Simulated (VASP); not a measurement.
A run of VASP 6.6.1 is set up as follows.

INCAR

```
PREC = Accurate ; ENCUT = 600
EDIFF = 1E-6 ; ISMEAR = 0
SIGMA = 0.1 ; LREAL = F
LASPH = T ; NELM = 200
ALGO = Normal ; ISIF = 2
LWAVE = F ; LCHARG = F
GGA = PE ; NBANDS = 30
GGA_COMPAT = F ; LMAXMIX = 6
```

The input KPOINTS:

```
Automatic mesh
0
Gamma
  14 14 6
```

POSCAR

```
La2MoF
1.0
    3.4034619278      0.0000000000      0.0000000000
    0.0000000000      3.4034619278      0.0000000000
    0.0000000000      0.0000000000      7.7864536006
La Mo F
2 1 1
Direct
    0.5000000000      0.5000000000      0.2569707079
    0.5000000000      0.5000000000      0.7430292921
    0.0000000000      0.0000000000      0.5000000000
    0.0000000000      0.0000000000      0.0000000000
```

Potentials or basis: VASP PAW PBE potentials, release 64 (La, Mo_sv, F).

Command:

```bash
$ cat potpaw_PBE.64/La/POTCAR potpaw_PBE.64/Mo_sv/POTCAR potpaw_PBE.64/F/POTCAR > POTCAR
$ mpirun -np 1 vasp_std > vasp.out
```

Problem. Estimate the pressure.

Solution. -0.1 GPa.

Problem. Predict the band gap on the k mesh.

Solution. Zero (an odd number of electrons rules out a gap without spin polarisation).

Forces on the atoms (eV/Å):
```
La   0.000  0.000  0.002
La   0.000  0.000 -0.002
Mo   0.000  0.000  0.000
F    0.000  0.000  0.000
```

Caveat: spin-orbit coupling is left out, which moves the levels of the heavy elements.

The PBE single point behind this (4 atoms in its input) needed 19 min on one MPI rank of Intel Xeon 8259CL. The host was shared, so the time is rough.
